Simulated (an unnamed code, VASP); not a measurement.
# Sn4H: VASP beside the unnamed code

```
CELL_PARAMETERS angstrom
-2.24403 2.24403 6.12379
2.24403 -2.24403 6.12379
2.24403 2.24403 -6.12379
ATOMIC_POSITIONS crystal
Sn 0.75000 0.25000 0.50000
Sn 0.25000 0.75000 0.50000
Sn 0.50000 0.00000 0.50000
Sn 0.00000 0.50000 0.50000
H 0.00000 0.00000 0.00000
```

Alike in both runs: functional PBE; k mesh 10 × 10 × 10; occupations gaussian, width 0.1 eV; no spin polarisation.

The unnamed code relaxed the structure, and its values are those at the end. VASP's run is a single point on that final structure, the one shown.

|  | VASP | unnamed code |
| --- | --- | --- |
| version | VASP 6.6.1 | unnamed code |
| potentials or method | VASP PAW PBE potentials, release 64 (Sn_d, H) | scalar-relativistic, plane waves, PAW |
| plane-wave cutoff (eV) | 520 | 420 |
| valence electrons in the cell | 57 | 57 |

VASP gave:

* gap on the k mesh at the Fermi level (eV): none
* pressure (GPa): -0.1

**Question.** What did the unnamed code give for the same quantities?

**Answer.** gap on the k mesh at the Fermi level (eV): none; pressure (GPa): 0.0.

A gap of «none» marks a metal or a gap that the smearing closes.

Run times:

|  | VASP | unnamed code |
| --- | --- | --- |
| wall time | not given | 52 s |
| run on | 1 core | 1 thread |
| processor | Intel Xeon Platinum 8488C (Sapphire Rapids) | Intel Xeon 6975P-C (Granite Rapids) |
| launch command | `mpirun -np 1 vasp_std > vasp.out` | `dft run input.yaml --threads 1 --pin off --max-ram 2560MiB --backend cpu --events-out ev --progress --plain --runs-dir out` |

Each time is that of a single run on a shared host, so it is rough. The unnamed code's time covers its whole relaxation, of 4 steps. The unnamed code was a development build. These times show the scale of the cost.
